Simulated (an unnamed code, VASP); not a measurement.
## Two plane-wave programs on AlN

INCAR

```
ALGO     = Normal         # electronic algorithm
EDIFF    = 1E-7           # SCF threshold, eV
EDIFFG   = -0.025         # ionic threshold
ENCUT    = 600            # plane-wave cutoff, eV
GGA      = PE             # functional
IBRION   = 2              # ionic algorithm
ISIF     = 3              # what is computed and relaxed
ISMEAR   = 0              # smearing method
LASPH    = T              # aspherical terms in the spheres
LCHARG   = F              # write CHGCAR
LREAL    = F              # projectors in reciprocal space
LWAVE    = F              # write WAVECAR
NELM     = 100            # most SCF steps
NSW      = 80             # ionic steps
PREC     = Accurate       # precision mode
SIGMA    = 0.1            # smearing width, eV
```

Contents of KPOINTS:

```
k-points
0
Gamma
  4 4 4
```

Contents of POSCAR:

```
AlN
1.0
   -2.8078944750      3.2022616658      0.0861173422
    2.8712109758      3.2579008519      0.0042147871
   -1.3316366346      1.5310481625     -5.0014008696
Al N
4 4
Direct
    0.5291074273      1.0330499765      0.8863020649
    0.0507943821      0.4315273310      0.9229390517
    0.7819892059      0.9704660414      0.3635240666
    0.3304286474      0.4992924619      0.3633529426
    0.7117348815      0.2315844973      0.1226228268
    0.2345083329      0.8270250334      0.0453202568
    0.4364537282      0.3066869595      0.6714144286
    0.9249833948      0.7003676990      0.6245243617
```

Input for the unnamed code:

```yaml
crystal:
  lattice:
    - [-2.807894475, 3.2022616658, 0.0861173422]
    - [2.8712109758, 3.2579008519, 0.0042147871]
    - [-1.3316366346, 1.5310481625, -5.0014008696]
  atoms:
    - { symbol: Al, position: [0.5291074273, 1.0330499765, 0.8863020649] }
    - { symbol: Al, position: [0.0507943821, 0.431527331, 0.9229390517] }
    - { symbol: Al, position: [0.7819892059, 0.9704660414, 0.3635240666] }
    - { symbol: Al, position: [0.3304286474, 0.4992924619, 0.3633529426] }
    - { symbol: "N", position: [0.7117348815, 0.2315844973, 0.1226228268] }
    - { symbol: "N", position: [0.2345083329, 0.8270250334, 0.0453202568] }
    - { symbol: "N", position: [0.4364537282, 0.3066869595, 0.6714144286] }
    - { symbol: "N", position: [0.9249833948, 0.700367699, 0.6245243617] }
basis:
  ecutwfc: 420
kpoints:
  mp_grid: { grid: [4, 4, 4] }
hamiltonian:
  xc: pbe
scf:
  occupations: { method: gaussian, width: 0.1 }
  lower_state_search: "off"
output:
  forces: true
  stress: true
  eigenvalues: true
relax:
  adjacent_minimum: "off"
  f_tol: 0.025
  max_steps: 60
  cell: { stress_tol: 0.25 }
```

Change from the starting cell: cell x2, atoms moved at random (sigma 0.15 Å) and cell strained at random (1.5 %), then relaxed without symmetry.

Alike in both runs: task relaxation of cell and atoms; functional PBE; k mesh 4 × 4 × 4; occupations gaussian, width 0.1 eV; no spin polarisation.

|  | VASP | unnamed code |
| --- | --- | --- |
| version | VASP 6.6.1 | unnamed code |
| potentials or method | VASP PAW PBE potentials, release 64 (Al, N), cutoff 600 eV | scalar-relativistic, plane waves, PAW |
| valence electrons in the cell | 32 | 32 |

```tsv
	VASP	unnamed code	unnamed code less VASP
gap on the k mesh at the Fermi level, each at its own relaxed structure (eV)	4.36	3.31	-1.056
relaxed volume (Å³/atom)	8.41	10.67	+2.259
relaxed cell length with the largest relative difference (Å)	2.884	4.400	+1.5155
```

One of these differences is far larger than is usual between the two programs; its cause wasn't traced.

Noted on VASP's run: the volume moved by over 15 %.

Time and hardware:

|  | unnamed code | VASP |
| --- | --- | --- |
| wall time | 271 s | not given |
| run on | 1 thread | 1 core |
| processor | Intel Xeon at 2.5 GHz (Skylake/Cascade Lake) | Intel Xeon Platinum 8488C (Sapphire Rapids) |
| launch command | `dft run input.yaml --threads 1 --pin off --max-ram 2560MiB --backend cpu --events-out ev --progress --plain --runs-dir out` | `mpirun -np 1 vasp_std > vasp.out` |

Each run was timed once on a host shared with other jobs, which can slow it. The unnamed code's time covers its whole relaxation, of 20 steps. The unnamed code was a development build.
